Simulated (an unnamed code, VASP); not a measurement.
GaSb4 in VASP and in the unnamed code

```
CELL_PARAMETERS angstrom
-2.78383 2.78383 4.52055
2.78383 -2.78383 4.52055
2.78383 2.78383 -4.52055
ATOMIC_POSITIONS crystal
Ga 0.00000 0.00000 0.00000
Sb 0.32922 0.32922 0.00000
Sb 0.67078 0.67078 0.00000
Sb 0.50000 0.00000 0.50000
Sb 0.00000 0.50000 0.50000
```

Alike in both runs: task single point; functional PBE; k mesh 10 × 10 × 10; occupations gaussian, width 0.1 eV; no spin polarisation.

|  | VASP | unnamed code |
| --- | --- | --- |
| version | VASP 6.6.1 | unnamed code |
| potentials or method | VASP PAW PBE potentials, release 64 (Ga_d, Sb) | scalar-relativistic, plane waves, PAW |
| plane-wave cutoff (eV) | 520 | 420 |
| valence electrons in the cell | 33 | 73 |

|  | VASP | unnamed code | unnamed code less VASP |
| --- | --- | --- | --- |
| gap on the k mesh at the Fermi level (eV) | none | none | - |
| pressure (GPa) | 0.0 | 0.0 | +0.06 |

A gap of «none» marks a metal or a gap that the smearing closes. VASP's potentials hold 33 valence electrons a cell and the unnamed code's 73, so a difference there can come from the potentials and not from the codes.

Neither program's run includes spin-orbit coupling.

Time and hardware:

- unnamed code: 266 s of wall time on 1 thread of an Intel Xeon at 2.5 GHz (Skylake/Cascade Lake), started by `dft run input.yaml --threads 1 --pin off --max-ram 2560MiB --backend cpu --events-out ev --progress --plain --runs-dir out`.

Each time is that of a single run on a shared host, so it is rough. A time includes anything else that the run computed. The unnamed code was a development build. These times show the scale of the cost.
